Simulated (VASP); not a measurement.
# Mg in VASP: settings compared

Mg is run at these levels: r2SCAN, PBE; tasks: single point.

Program: VASP 6.6.1. These are calculated values, not measurements. Logs are shortened: lines on timing, memory, paths and dates and some standing lists are left out, and cuts for length are marked.

## 1. The cell of the first run

It takes space group Fm-3m (No. 225, cubic). Conventional cell: a = 4.330 Å, b = 4.330 Å, c = 4.330 Å, α = 90.00°, β = 90.00°, γ = 90.00°. Within 4.0 Å of Mg (site symmetry m-3m) lie 12 Mg at 3.06 Å.

This isn't the form of Mg at room conditions, which is hcp.

## 2. Single point, r2SCAN (strained)

The input, POSCAR:

```
Mg
1.0
    0.0000000000      2.1648317802      2.1648317802
    2.1648317802      0.0000000000      2.1648317802
    2.1648317802      2.1648317802      0.0000000000
Mg
1
Direct
    0.0000000000      0.0000000000      0.0000000000
```

The input, INCAR.step1:

```
PREC = Accurate
ENCUT = 660
ISMEAR = 0
SIGMA = 0.1
LREAL = False
LASPH = True
NELM = 120
NBANDS = 7
GGA = PE
ALGO = Normal
EDIFF = 1E-5
LWAVE = True
LCHARG = False
GGA_COMPAT = False
```

The input, INCAR.step2:

```
PREC = Accurate
ENCUT = 660
EDIFF = 1E-6
ISMEAR = 0
SIGMA = 0.1
LREAL = False
LASPH = True
NELM = 120
ALGO = Normal
ISIF = 2
LWAVE = False
LCHARG = True
METAGGA = R2SCAN
LMIXTAU = True
LELF = True
LVHAR = True
NBANDS = 7
ISTART = 1
GGA_COMPAT = False
```

The input, KPOINTS:

```
Automatic mesh
0
Gamma
  16 16 16
```

Potentials or basis: VASP PAW PBE potentials, release 64 (Mg).

Run with:

```
cat potpaw_PBE.64/Mg/POTCAR > POTCAR
cp INCAR.step1 INCAR
mpirun -np 1 vasp_std > vasp.out
cp INCAR.step2 INCAR
mpirun -np 1 vasp_std > vasp.out
```

OUTCAR:

```text
PREC = Accurate
   ENCUT = 660
   EDIFF = 1E-6
   ISMEAR = 0
   LREAL = False
   LASPH = True
   NELM = 120
   ISIF = 2
   METAGGA = R2SCAN
   ISTART = 1

 ion  position               nearest neighbor table
   1  0.000  0.000  0.000-

  LATTYP: Found a face centered cubic cell.
 ALAT       =     4.3296635604

  Lattice vectors:

 A1 = (   0.0000000000,   2.1648317802,   2.1648317802)
 A2 = (   2.1648317802,   0.0000000000,   2.1648317802)
 A3 = (   2.1648317802,   2.1648317802,   0.0000000000)

Analysis of symmetry for initial positions (statically):
=====================================================================
 Subroutine PRICEL returns:
 Original cell was already a primitive cell.

 Routine SETGRP: Setting up the symmetry group for a
 face centered cubic supercell.

 Subroutine GETGRP returns: Found 48 space group operations
 (whereof 48 operations were pure point group operations)
 out of a pool of 48 trial point group operations.

The static configuration has the point symmetry O_h .

Analysis of symmetry for dynamics (positions and initial velocities):
=====================================================================
 Subroutine PRICEL returns:
 Original cell was already a primitive cell.

 Routine SETGRP: Setting up the symmetry group for a
 face centered cubic supercell.

 Subroutine GETGRP returns: Found 48 space group operations
 (whereof 48 operations were pure point group operations)
 out of a pool of 48 trial point group operations.

The dynamic configuration has the point symmetry O_h .

 Subroutine INISYM returns: Found 48 space group operations
 (whereof 48 operations are pure point group operations),
 and found     1 'primitive' translations

----------------------------------------------------------------------------------------

                                     Primitive cell

  volume of cell :      20.2910

  direct lattice vectors                    reciprocal lattice vectors
     0.000000000  2.164831780  2.164831780    -0.230964828  0.230964828  0.230964828
     2.164831780  0.000000000  2.164831780     0.230964828 -0.230964828  0.230964828
     2.164831780  2.164831780  0.000000000     0.230964828  0.230964828 -0.230964828

  length of vectors
     3.061534464  3.061534464  3.061534464     0.400042817  0.400042817  0.400042817

  position of ions in fractional coordinates (direct lattice)
     0.000000000  0.000000000  0.000000000

  ion indices of the primitive-cell ions
   primitive index   ion index
                 1           1

----------------------------------------------------------------------------------------

 KPOINTS: Automatic mesh

Automatic generation of k-mesh.
 Grid dimensions read from file:
 generate k-points for:   16   16   16

 Generating k-lattice:

  Cartesian coordinates                     Fractional coordinates (reciprocal lattice)
    -0.014435302  0.014435302  0.014435302     0.062500000  0.000000000  0.000000000
     0.014435302 -0.014435302  0.014435302     0.000000000  0.062500000  0.000000000
     0.014435302  0.014435302 -0.014435302     0.000000000  0.000000000  0.062500000

  Length of vectors
     0.025002676  0.025002676  0.025002676

  Shift w.r.t. Gamma in fractional coordinates (k-lattice)
     0.000000000  0.000000000  0.000000000

 Subroutine IBZKPT returns following result:
 ===========================================

 Found    145 irreducible k-points:

 Following reciprocal coordinates:
            Coordinates               Weight
  0.000000  0.000000  0.000000      1.000000
  0.062500  0.000000  0.000000      8.000000
  0.125000  0.000000  0.000000      8.000000
  0.187500  0.000000  0.000000      8.000000
  0.250000  0.000000  0.000000      8.000000
  0.312500  0.000000  0.000000      8.000000
[... 16 lines left out ...]
 -0.125000  0.062500  0.000000     24.000000
 -0.062500  0.062500  0.000000     12.000000
 [... further k-points ...]
   k-points           NKPTS =    145   k-points in BZ     NKDIM =    145   number of bands    NBANDS=      7
   number of dos      NEDOS =    301   number of ions     NIONS =      1
   total plane-waves  NPLWV =  21952
   dimension x,y,z NGX =    28 NGY =   28 NGZ =   28
   dimension x,y,z NGXF=    56 NGYF=   56 NGZF=   56
   ions per type =               1
   NGX,Y,Z   is equivalent  to a cutoff of  15.20, 15.20, 15.20 a.u.
   NGXF,Y,Z  is equivalent  to a cutoff of  30.41, 30.41, 30.41 a.u.
 SYSTEM =  unknown system
   PREC   = accura    normal or accurate (medium, high low for compatibility)
   ISTART =      1    job   : 0-new  1-cont  2-samecut
   ICHARG =      0    charge: 1-file 2-atom 10-const
   ISPIN  =      1    spin polarized calculation?
   LNONCOLLINEAR =      F non collinear calculations
   LSORBIT =      F    spin-orbit coupling
   LASPH  =      T    aspherical Exc in radial PAW
   ENCUT  =  660.0 eV  48.51 Ry    6.96 a.u.   6.41  6.41  6.41*2*pi/ulx,y,z
   NELM   =    120;   NELMIN=  2; NELMDL=  0     # of ELM steps
   EDIFF  = 0.1E-05   stopping-criterion for ELM
   LREAL  =      F    real-space projection
   EDIFFG = 0.1E-04   stopping-criterion for IOM
   NSW    =      0    number of steps for IOM
   IBRION =     -1    ionic relax: 0-MD 1-quasi-New 2-CG
   NFREE  =      0    steps in history (QN), initial steepest desc. (CG)
   ISIF   =      2    stress and relaxation
   ISYM   =      2    0-nonsym 1-usesym 2-fastsym
   POTIM  = 0.5000    time-step for ionic-motion
   TEBEG  =    0.0;   TEEND  =   0.0 temperature during run
   PSTRESS=    0.0 pullay stress
   NELECT =       2.0000    total number of electrons
   NUPDOWN=      -1.0000    fix difference up-down
   EMIN   =  10.00;   EMAX   =-10.00  energy-range for DOS
   EFERMI =   0.00;   METHOD = LEGACY
   ISMEAR =     0;   SIGMA  =   0.10  broadening in eV -4-tet -1-fermi 0-gaus
   EFERMI_NEDOS =   21; number of points for ismear=-14 and -15
   IALGO  =     38    algorithm
   IMIX   =      4    mixing-type and parameters
     AMIX     =   0.40;   BMIX     =  1.00
     AMIX_MAG =   1.60;   BMIX_MAG =  1.00
  volume/ion in A,a.u.               =      20.29       136.93
  Fermi-wavevector in a.u.,A,eV,Ry     =   0.756224  1.429057  7.780836  0.571875
  Thomas-Fermi vector in A             =   1.854297
   LORBIT       =      0    0 simple, 1 ext, 2 COOP (PROOUT), +10 PAW based schemes
   METAGGA = R2SCAN    functional components
   LHFCALC =     F    Hartree Fock is set to
   AEXX    =    0.0000 exact exchange contribution
   IVDW    =     0    specifies the selected vdW correction
   LEPSILON=     F    determine dielectric tensor
   LRPA    =     F    only Hartree local field effects (RPA)
 non-spin polarized calculation
 Gauss-broadening in eV      SIGMA  =   0.10
  energy-cutoff  :      660.00
  volume of cell :       20.29
 maximum number of plane-waves:       817
 NGX is ok and might be reduce to    28

 number of electron       2.0000000 magnetization

 Free energy of the ion-electron system (eV)
  ---------------------------------------------------
  ext. energy  EPLUGINS =         0.00000000
  ---------------------------------------------------
  free energy    TOTEN  =        -4.09585907 eV

  energy without entropy =       -4.09327993  energy(sigma->0) =       -4.09456950

 E-fermi :   3.2905     XC(G=0):  -9.4516

 val. band max:        3.2813959632   @ k =   0.4375   0.0000   0.0000
 cond. band min:       3.3244859979   @ k =  -0.3750   0.1875   0.0625
 fundamental gap:      0.0430900347
 Fermi energy:         3.2905342325

 k-point     1 :       0.0000    0.0000    0.0000
  band No.  band energies     occupation
      1      -4.6349      2.00000
      2      17.3106      0.00000
      3      17.3106      0.00000
      4      17.3106      0.00000
      5      19.8506      0.00000
      6      20.2707      0.00000
      7      20.2707      0.00000

 k-point     2 :       0.0625    0.0000    0.0000
  band No.  band energies     occupation
      1      -4.5346      2.00000
      2      15.7948      0.00000
      3      17.1422      0.00000
      4      17.1422      0.00000
      5      19.9297      0.00000
      6      20.5967      0.00000
      7      20.5967      0.00000

 k-point     3 :       0.1250    0.0000    0.0000
  band No.  band energies     occupation
      1      -4.2346      2.00000
      2      13.4884      0.00000
      3      16.7899      0.00000
      4      16.7899      0.00000
      5      19.5764      0.00000
      6      21.3915      0.00000
      7      21.3915      0.00000

 k-point     4 :       0.1875    0.0000    0.0000
  band No.  band energies     occupation
      1      -3.7370      2.00000
      2      11.1857      0.00000
      3      16.4425      0.00000
      4      16.4425      0.00000
      5      19.1737      0.00000
      6      21.1553      0.00000
      7      21.1554      0.00000

 k-point     5 :       0.2500    0.0000    0.0000
  band No.  band energies     occupation
      1      -3.0450      2.00000
      2       8.9866      0.00000
      3      16.1799      0.00000
      4      16.1799      0.00000
      5      18.8423      0.00000
      6      20.0783      0.00000
      7      20.0783      0.00000
[... 161 lines left out ...]
 k-point    22 :      -0.1875    0.0625    0.0000
  band No.  band energies     occupation
      1      -3.4397      2.00000
      2      10.4830      0.00000
      3      14.5716      0.00000
      4      17.4610      0.00000
      5      19.6510      0.00000
      6      19.7896      0.00000
      7      21.1144      0.00000

 k-point    23 :      -0.1250    0.0625    0.0000
  band No.  band energies     occupation
      1      -4.0020      2.00000
      2      12.6958      0.00000
      3      15.0255      0.00000
      4      17.6398      0.00000
      5      20.1614      0.00000
      6      20.5094      0.00000
      7      21.4186      0.00000

 k-point    24 :      -0.0625    0.0625    0.0000
  band No.  band energies     occupation
      1      -4.3679      2.00000
      2      14.7174      0.00000
      3      15.8210      0.00000
      4      17.5712      0.00000
      5      20.3120      0.00000
      6      20.3860      0.00000
      7      21.0320      0.00000

 [... further k-points ...]

------------------------ aborting loop because EDIFF is reached ----------------------------------------

  FORCE on cell =-STRESS in cart. coord.  units (eV):
  Direction    XX          YY          ZZ          XY          YZ          ZX
  --------------------------------------------------------------------------------------
  -------------------------------------------------------------------------------------
  Total        0.6525526      0.6525526      0.6525526      0.0000000      0.0000000     -0.0000000
  in kB       51.5256715     51.5256715     51.5256715      0.0000000      0.0000000     -0.0000000
  external PRESSURE =      51.5256715 kB  Pullay stress =       0.0000000 kB

 VOLUME and BASIS-vectors are now :
 -----------------------------------------------------------------------------
  energy-cutoff  :      660.00
  volume of cell :       20.29
      direct lattice vectors                 reciprocal lattice vectors
     0.000000000  2.164831780  2.164831780    -0.230964828  0.230964828  0.230964828
     2.164831780  0.000000000  2.164831780     0.230964828 -0.230964828  0.230964828
     2.164831780  2.164831780  0.000000000     0.230964828  0.230964828 -0.230964828

 POSITION                                       TOTAL-FORCE (eV/Angst)
 -----------------------------------------------------------------------------------
      0.00000      0.00000      0.00000         0.000000      0.000000      0.000000
 -----------------------------------------------------------------------------------
    total drift:                                0.000000     -0.000000     -0.000000

  FREE ENERGIE OF THE ION-ELECTRON SYSTEM (eV)
  ---------------------------------------------------
  free  energy   TOTEN  =        -4.0958590670 eV

  energy  without entropy=       -4.0932799286  energy(sigma->0) =       -4.09456950
```

It took 2.6 min on 1 thread of Intel Xeon Platinum 8259CL at 2.50GHz (Skylake/Cascade Lake), shared host; peak memory 0.18 GiB.

What came out:

```yaml
Free_energy: -4.0959 eV
Pressure: 5.2 GPa
Band_gap_on_the_k_mesh: zero (bands 1 and 2 overlap by 2.82 eV)
```

Caveat: the cell differs from its parent crystal (strained); the cell stands under pressure; the PAW data sets were made with another functional, which shifts forces and pressure a little.

(Continued in part 2 of 2.)

The gap in the log of VASP goes by the Fermi energy; the results here count the filled bands.